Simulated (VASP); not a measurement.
B16P16H (a cell with a defect): single point with PBE

B16P16H (a cell with a defect):

```xyz
33
Lattice="-4.5481 4.5481 -4.5481 4.5481 4.5481 4.5481 4.5481 -4.5481 -4.5481" Properties=species:S:1:pos:R:3 pbc="T T T"
B     0.0054   -0.0098    0.0045
B     4.5537   -2.2788   -2.2647
B     4.5439    0.0048   -0.0076
B     4.5438    2.2814    2.2693
B     2.2470   -2.2393   -4.5833
B     2.2794   -0.0097   -2.2693
B     1.9500    2.5987   -0.3247
B     2.2790    4.5431    2.2835
B     0.0101   -0.0050   -4.5436
B    -0.0347    2.2574   -2.3094
B    -0.0344    4.5829    0.0163
B     4.5584    2.2694   -2.2694
B    -2.3084    2.3014   -4.5831
B    -2.2807    4.5528   -2.2791
B     2.2400    2.3088   -4.5758
B     2.2911    4.5832   -2.3093
P     3.4329   -3.3840   -3.4383
P     3.4317   -1.1512   -1.1234
P     3.5160    1.0327    1.2412
P     3.4316    3.3971    3.4255
P     1.1521   -1.1509   -3.3912
P     1.1220    1.0656   -1.1526
P     1.1219    3.4270    1.2083
P     5.7001    1.1171   -1.1235
P    -1.1640    1.1157   -3.4381
P    -1.1101    3.3907   -1.1168
P     3.3851    1.1638   -3.3900
P     3.4831    3.4267   -1.1528
P    -3.3964    3.3965   -3.3913
P     1.1518    1.1170   -5.6710
P     1.1581    3.3908   -3.3850
P     1.1579    5.6587   -1.1165
H     1.2395    3.3094   -1.0348
```

```yaml
Program: VASP 6.6.1
Task: single point
Functional: PBE
Potentials_or_basis: VASP PAW PBE potentials, release 64 (B, P, H)
Cutoff: 420 eV
k_mesh: 1 × 1 × 1
Occupations: fermi-dirac, width 0.01 eV
Spin: no spin polarisation
Dipole_correction: no
Charge: 1
Further_INCAR_settings: LREAL = Auto; ALGO = Normal; EDIFF = 1e-06; NBANDS = 86; NELECT = 128.0
```

The largest force is 0.044 eV/Å.

Forces in eV/Å, atoms in the order of the input:
```
B    0.008 -0.002 -0.013
B    0.004  0.017  0.004
B    0.004 -0.002 -0.003
B    0.008  0.003  0.003
B    0.003  0.012 -0.007
B   -0.016 -0.001  0.005
B    0.008 -0.008  0.009
B   -0.012 -0.006  0.006
B    0.005 -0.003 -0.014
B    0.002  0.019  0.000
B   -0.002  0.004 -0.016
B    0.003  0.016  0.006
B   -0.006  0.002 -0.011
B   -0.004 -0.005  0.005
B   -0.010  0.008  0.005
B   -0.018  0.002  0.001
P   -0.002 -0.011  0.009
P    0.013 -0.007  0.003
P    0.014 -0.012  0.011
P    0.015  0.002 -0.005
P   -0.004 -0.001  0.016
P   -0.008 -0.001 -0.011
P   -0.006 -0.001  0.000
P   -0.003 -0.015  0.005
P    0.019  0.002  0.006
P    0.004 -0.008  0.004
P    0.002 -0.007 -0.003
P    0.002  0.006 -0.010
P   -0.003  0.004  0.017
P   -0.005 -0.016  0.003
P    0.003 -0.010  0.006
P    0.006 -0.005 -0.002
H   -0.025  0.024 -0.027
```

Levels at points of the mesh, in eV from the Fermi level:
| k point | band 62 | band 63 | band 64 | band 65 | band 66 | band 67 |
| --- | --- | --- | --- | --- | --- | --- |
| (0.00, 0.00, 0.00) | -0.78 | -0.30 | -0.30 | 0.73 | 1.23 | 1.29 |

Wall time 100 s on 1 thread of AMD EPYC 7R13, with other jobs on the host, peak memory 0.34 GiB.

Caveat: the k points lie up to 0.98 Å⁻¹ apart; the cell carries a net charge on a neutralising background, which shifts energy and pressure; the cell is charged against a uniform background, so pressure and absolute levels hang on convention.
